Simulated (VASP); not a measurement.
# BiTe3 (P4/mmm) in VASP: further runs, part 2 of 2

VASP 6.6.1. The steps go on from the part before.

### 3 Single point, PBE

This run uses another cell than the first one, of 29.69 Å³/atom.

Contents of INCAR:

```
SYSTEM = BiTe3
PREC = Accurate
ENCUT = 500
EDIFF = 1E-6
ISMEAR = 0
SIGMA = 0.2
LREAL = .FALSE.
LASPH = .TRUE.
NELM = 120
ALGO = Normal
ISIF = 2
LWAVE = .FALSE.
LCHARG = .TRUE.
GGA = PE
LELF = .TRUE.
LVHAR = .TRUE.
NBANDS = 24
GGA_COMPAT = .FALSE.
```

Contents of KPOINTS:

```
regular mesh
0
G
  5 5 2
  0 0 0
```

Contents of POSCAR:

```
BiTe3
1.0
    3.9169748990      0.0000000000      0.0000000000
    0.0000000000      3.9169748990      0.0000000000
    0.0000000000      0.0000000000      7.7394724820
Bi Te
1 3
Direct
    0.0000000000      0.0000000000      0.0000000000
    0.5000000000      0.5000000000      0.7592233273
    0.0000000000      0.0000000000      0.5000000000
    0.5000000000      0.5000000000      0.2407766727
```

Potentials or basis: VASP PAW PBE potentials, release 64 (Bi_d, Te).

Command:

```
$ cat potpaw_PBE.64/Bi_d/POTCAR potpaw_PBE.64/Te/POTCAR > POTCAR
$ mpirun -np 1 vasp_std > vasp.out
```

OUTCAR:

```text
SYSTEM = BiTe3
   PREC = Accurate
   ENCUT = 500
   EDIFF = 1E-6
   ISMEAR = 0
   LREAL = .FALSE.
   LASPH = .TRUE.
   NELM = 120
   ISIF = 2
   GGA = PE

 ion  position               nearest neighbor table
   1  0.000  0.000  0.000-   2 3.34   4 3.34   2 3.34   4 3.34   2 3.34   4 3.34   2 3.34   4 3.34

   2  0.500  0.500  0.759-   1 3.34   1 3.34   1 3.34   1 3.34   3 3.42   3 3.42   3 3.42   3 3.42

   3  0.000  0.000  0.500-   2 3.42   4 3.42   2 3.42   4 3.42   2 3.42   4 3.42   2 3.42   4 3.42

   4  0.500  0.500  0.241-   1 3.34   1 3.34   1 3.34   1 3.34   3 3.42   3 3.42   3 3.42   3 3.42

  LATTYP: Found a simple tetragonal cell.
 ALAT       =     3.9169748990
 C/A-ratio  =     1.9758800303

  Lattice vectors:

 A1 = (   3.9169748990,   0.0000000000,   0.0000000000)
 A2 = (   0.0000000000,   3.9169748990,   0.0000000000)
 A3 = (   0.0000000000,   0.0000000000,   7.7394724820)

Analysis of symmetry for initial positions (statically):
=====================================================================
 Subroutine PRICEL returns:
 Original cell was already a primitive cell.

 Routine SETGRP: Setting up the symmetry group for a
 simple tetragonal supercell.

 Subroutine GETGRP returns: Found 16 space group operations
 (whereof 16 operations were pure point group operations)
 out of a pool of 16 trial point group operations.

The static configuration has the point symmetry D_4h.

Analysis of symmetry for dynamics (positions and initial velocities):
=====================================================================
 Subroutine PRICEL returns:
 Original cell was already a primitive cell.

 Routine SETGRP: Setting up the symmetry group for a
 simple tetragonal supercell.

 Subroutine GETGRP returns: Found 16 space group operations
 (whereof 16 operations were pure point group operations)
 out of a pool of 16 trial point group operations.

The dynamic configuration has the point symmetry D_4h.

[... 106 lines left out ...]
   IALGO  =     38    algorithm
   IMIX   =      4    mixing-type and parameters
     AMIX     =   0.40;   BMIX     =  1.00
     AMIX_MAG =   1.60;   BMIX_MAG =  1.00
  volume/ion in A,a.u.               =      29.69       200.33
  Fermi-wavevector in a.u.,A,eV,Ry     =   1.068338  2.018865 15.528943  1.141345
  Thomas-Fermi vector in A             =   2.203983
   LORBIT       =      0    0 simple, 1 ext, 2 COOP (PROOUT), +10 PAW based schemes
   GGA     = PE    functional components
   LHFCALC =     F    Hartree Fock is set to
   AEXX    =    0.0000 exact exchange contribution
   IVDW    =     0    specifies the selected vdW correction
   LEPSILON=     F    determine dielectric tensor
   LRPA    =     F    only Hartree local field effects (RPA)
 non-spin polarized calculation
 Gauss-broadening in eV      SIGMA  =   0.20
  energy-cutoff  :      500.00
  volume of cell :      118.74
 maximum number of plane-waves:      3046
 NGX is ok and might be reduce to    30
   NGX = 15   NGY = 15   NGZ = 29

 number of electron      32.9999984 magnetization

 Free energy of the ion-electron system (eV)
  ---------------------------------------------------
  ext. energy  EPLUGINS =         0.00000000
  ---------------------------------------------------
  free energy    TOTEN  =       -12.72041012 eV

  energy without entropy =      -12.66835499  energy(sigma->0) =      -12.69438255

 E-fermi :   7.6005     XC(G=0): -10.0354

 val. band max:        7.5972141763   @ k =   0.4000   0.2000   0.0000
 cond. band min:       7.7023737644   @ k =   0.2000   0.0000   0.0000
 fundamental gap:      0.1051595882
 Fermi energy:         7.6005377565

 k-point     1 :       0.0000    0.0000    0.0000
  band No.  band energies     occupation
      1     -15.6824      2.00000
      2     -15.6528      2.00000
      3     -15.6341      2.00000
      4     -15.6341      2.00000
      5     -15.6322      2.00000
      6      -6.0584      2.00000
[... 313 lines left out ...]
     23      15.4453      0.00000
     24      16.8722      0.00000

------------------------ aborting loop because EDIFF is reached ----------------------------------------

  FORCE on cell =-STRESS in cart. coord.  units (eV):
  Direction    XX          YY          ZZ          XY          YZ          ZX
  --------------------------------------------------------------------------------------
  -------------------------------------------------------------------------------------
  Total       -0.1075334     -0.1075334      0.0982242      0.0000000      0.0000000      0.0000000
  in kB       -1.4509116     -1.4509116      1.3253064      0.0000000      0.0000000      0.0000000
  external PRESSURE =      -0.5255056 kB  Pullay stress =       0.0000000 kB

 VOLUME and BASIS-vectors are now :
 -----------------------------------------------------------------------------
  energy-cutoff  :      500.00
  volume of cell :      118.74
      direct lattice vectors                 reciprocal lattice vectors
     3.916974899  0.000000000  0.000000000     0.255299058  0.000000000  0.000000000
     0.000000000  3.916974899  0.000000000     0.000000000  0.255299058  0.000000000
     0.000000000  0.000000000  7.739472482     0.000000000  0.000000000  0.129207773

 POSITION                                       TOTAL-FORCE (eV/Angst)
 -----------------------------------------------------------------------------------
      0.00000      0.00000      0.00000         0.000000     -0.000000      0.000000
      1.95849      1.95849      5.87599        -0.000000     -0.000000     -0.069791
      0.00000      0.00000      3.86974         0.000000     -0.000000      0.000000
      1.95849      1.95849      1.86348        -0.000000      0.000000      0.069791
 -----------------------------------------------------------------------------------
    total drift:                                0.000000      0.000000     -0.000000

  FREE ENERGIE OF THE ION-ELECTRON SYSTEM (eV)
  ---------------------------------------------------
  free  energy   TOTEN  =       -12.7204101161 eV

  energy  without entropy=      -12.6683549909  energy(sigma->0) =      -12.69438255
```

OSZICAR:

```text
N       E                     dE             d eps       ncg     rms          rms(c)
DAV:   1     0.246142552524E+03    0.24614E+03   -0.13710E+04   576   0.122E+03
DAV:   2     0.871395603175E+01   -0.23743E+03   -0.22547E+03   624   0.303E+02
DAV:   3    -0.120825584195E+02   -0.20797E+02   -0.19883E+02   712   0.942E+01
DAV:   4    -0.127828593249E+02   -0.70030E+00   -0.69554E+00   696   0.189E+01
DAV:   5    -0.128079499593E+02   -0.25091E-01   -0.25081E-01   872   0.365E+00    0.984E+00
DAV:   6    -0.127163454963E+02    0.91604E-01   -0.17374E-01   760   0.319E+00    0.614E+00
DAV:   7    -0.127203353599E+02   -0.39899E-02   -0.62110E-02   704   0.123E+00    0.899E-01
DAV:   8    -0.127203751276E+02   -0.39768E-04   -0.30304E-03   688   0.447E-01    0.237E-01
DAV:   9    -0.127204205531E+02   -0.45425E-04   -0.64151E-04   744   0.182E-01    0.851E-02
DAV:  10    -0.127204147208E+02    0.58323E-05   -0.56980E-05   720   0.373E-02    0.263E-02
DAV:  11    -0.127204105195E+02    0.42013E-05   -0.89891E-06   720   0.172E-02    0.739E-03
DAV:  12    -0.127204101161E+02    0.40339E-06   -0.11395E-06   440   0.961E-03
   1 F= -.12720410E+02 E0= -.12694383E+02  d E =-.520551E-01
```

Wall time 36 s (1 thread of Intel Xeon (Emerald Rapids), shared host); peak memory 0.22 GiB.

What came out:

```
Free energy            : -12.7204 eV
Pressure               : -0.1 GPa
Largest force          : 0.070 eV/Å
Band gap on the k mesh : zero (an odd number of electrons rules out a gap without spin polarisation)
```

Forces on the atoms (eV/Å):
```
Bi   0.000  0.000  0.000
Te   0.000  0.000 -0.070
Te   0.000  0.000  0.000
Te   0.000  0.000  0.070
```

Caveat: the k points lie up to 0.41 Å⁻¹ apart, too coarse for converged energies and pressures of a metal; spin-orbit coupling is left out, which moves the levels of the heavy elements; an odd number of electrons without spin polarisation forces a metal; a magnetic or distorted state may lie lower.

### 4 Single point, PBE

This run uses another cell than the first one, of 29.45 Å³/atom.

Contents of INCAR:

```
SYSTEM = BiTe3
PREC = Accurate ; ENCUT = 500
EDIFF = 1E-6 ; ISMEAR = 0
SIGMA = 0.2 ; LREAL = .False.
LASPH = .True. ; NELM = 120
ALGO = Normal ; ISIF = 2
LWAVE = .False. ; LCHARG = .True.
GGA = PE ; LELF = .True.
LVHAR = .True. ; NBANDS = 24
GGA_COMPAT = .False.
```

Contents of KPOINTS:

```
Automatic mesh
0
Gamma
  4 4 4
  0 0 0
```

Contents of POSCAR:

```
BiTe3
1.0
    5.4449514730      0.0000000000      0.0000000000
    0.0000000000      5.4449514730      0.0000000000
    0.0000000000      0.0000000000      3.9738894694
Bi Te
1 3
Direct
    0.0000000000      0.0000000000      0.0000000000
    0.5000000000      0.5000000000      0.0000000000
    0.0000000000      0.5000000000      0.5000000000
    0.5000000000      0.0000000000      0.5000000000
```

Potentials or basis: VASP PAW PBE potentials, release 64 (Bi_d, Te).

Command:

```
$ cat potpaw_PBE.64/Bi_d/POTCAR potpaw_PBE.64/Te/POTCAR > POTCAR
$ mpirun -np 1 vasp_std > vasp.out
```

OUTCAR:

```text
SYSTEM = BiTe3
   PREC = Accurate
   ENCUT = 500
   EDIFF = 1E-6
   ISMEAR = 0
   LREAL = .False.
   LASPH = .True.
   NELM = 120
   ISIF = 2
   GGA = PE

 ion  position               nearest neighbor table
   1  0.000  0.000  0.000-   3 3.37   4 3.37   3 3.37   4 3.37   3 3.37   3 3.37   4 3.37   4 3.37

   2  0.500  0.500  0.000-   3 3.37   4 3.37   3 3.37   4 3.37   4 3.37   4 3.37   3 3.37   3 3.37

   3  0.000  0.500  0.500-   1 3.37   2 3.37   1 3.37   2 3.37   1 3.37   1 3.37   2 3.37   2 3.37

   4  0.500  0.000  0.500-   1 3.37   2 3.37   1 3.37   2 3.37   2 3.37   2 3.37   1 3.37   1 3.37

  LATTYP: Found a simple tetragonal cell.
 ALAT       =     5.4449514730
 C/A-ratio  =     0.7298300984

  Lattice vectors:

 A1 = (   5.4449514730,   0.0000000000,   0.0000000000)
 A2 = (   0.0000000000,   5.4449514730,   0.0000000000)
 A3 = (   0.0000000000,   0.0000000000,   3.9738894694)

Analysis of symmetry for initial positions (statically):
=====================================================================
 Subroutine PRICEL returns:
 Original cell was already a primitive cell.
[... 165 lines left out ...]

  energy without entropy =      -12.42522547  energy(sigma->0) =      -12.46675767

 E-fermi :   7.7451     XC(G=0): -10.0781

 val. band max:        7.7404764636   @ k =   0.5000   0.2500   0.0000
 cond. band min:       7.7596491464   @ k =   0.5000   0.5000   0.5000
 fundamental gap:      0.0191726828
 Fermi energy:         7.7451376346

 k-point     1 :       0.0000    0.0000    0.0000
  band No.  band energies     occupation
      1     -15.4958      2.00000
      2     -15.4760      2.00000
      3     -15.4721      2.00000
      4     -15.4686      2.00000
      5     -15.4686      2.00000
      6      -5.9698      2.00000
[... 475 lines left out ...]
     23      13.3642      0.00000
     24      13.4653      0.00000

------------------------ aborting loop because EDIFF is reached ----------------------------------------

  FORCE on cell =-STRESS in cart. coord.  units (eV):
  Direction    XX          YY          ZZ          XY          YZ          ZX
  --------------------------------------------------------------------------------------
  -------------------------------------------------------------------------------------
  Total        0.0215389      0.0215389     -0.2775820      0.0000000      0.0000000      0.0000000
  in kB        0.2929070      0.2929070     -3.7748353      0.0000000      0.0000000      0.0000000
  external PRESSURE =      -1.0630071 kB  Pullay stress =       0.0000000 kB

 VOLUME and BASIS-vectors are now :
 -----------------------------------------------------------------------------
  energy-cutoff  :      500.00
  volume of cell :      117.82
      direct lattice vectors                 reciprocal lattice vectors
     5.444951473  0.000000000  0.000000000     0.183656366  0.000000000  0.000000000
     0.000000000  5.444951473  0.000000000     0.000000000  0.183656366  0.000000000
     0.000000000  0.000000000  3.973889469     0.000000000  0.000000000  0.251642631

 POSITION                                       TOTAL-FORCE (eV/Angst)
 -----------------------------------------------------------------------------------
      0.00000      0.00000      0.00000         0.000000      0.000000      0.000000
      2.72248      2.72248      0.00000         0.000000      0.000000      0.000000
      0.00000      2.72248      1.98694         0.000000      0.000000      0.000000
      2.72248      0.00000      1.98694         0.000000      0.000000      0.000000
 -----------------------------------------------------------------------------------
    total drift:                                0.000000      0.000000     -0.000000

  FREE ENERGIE OF THE ION-ELECTRON SYSTEM (eV)
  ---------------------------------------------------
  free  energy   TOTEN  =       -12.5082898726 eV

  energy  without entropy=      -12.4252254742  energy(sigma->0) =      -12.46675767
```

stdout:

```text
POSCAR found type information on POSCAR BiTe
 POSCAR found :  2 types and       4 ions
 scaLAPACK will be used
 LDA part: xc-table for (Slater+PW92), standard interpolation
 POSCAR, INCAR and KPOINTS ok, starting setup
 FFT: planning ... GRIDC
 FFT: planning ... GRID_SOFT
 FFT: planning ... GRID
 WAVECAR not read
 entering main loop
```

It took 76 s on 1 thread of Intel Xeon 8481C, shared host; peak memory 0.22 GiB.

What came out:

```yaml
Free_energy: -12.5083 eV
Pressure: -0.1 GPa
Band_gap_on_the_k_mesh: zero (an odd number of electrons rules out a gap without spin polarisation)
```

Caveat: the k points lie up to 0.40 Å⁻¹ apart, too coarse for converged energies and pressures of a metal; spin-orbit coupling is left out, which moves the levels of the heavy elements; an odd number of electrons without spin polarisation forces a metal; a magnetic or distorted state may lie lower.

### 5 Summary

```tsv
cell	k mesh	gap on the mesh (eV)	pressure (GPa)	largest force (eV/Å)
a = 3.910, b = 3.910, c = 9.538 Å, 4 atoms, atomic positions A	4 × 4 × 3	none	-0.5	0.02
a = 3.917, b = 3.917, c = 7.739 Å, 4 atoms, atomic positions B	5 × 5 × 2	none	-0.1	0.07
a = 5.445, b = 5.445, c = 3.974 Å, 4 atoms, atomic positions C	4 × 4 × 4	none	-0.1	-
```

Alike in all rows: task single point; level PBE; potentials or basis VASP PAW PBE potentials, release 64 (Bi_d, Te); no spin polarisation; cutoff (eV) 500; smearing gaussian 0.2 eV.

Caveats: all runs use coarse meshes; spin-orbit coupling is left out, which moves the levels of the heavy elements; an odd number of electrons without spin polarisation forces a metal; a magnetic or distorted state may lie lower.

Absolute energies hang on the potentials; compare differences alone.

The gap in the log of VASP goes by the Fermi energy; the results here count the filled bands.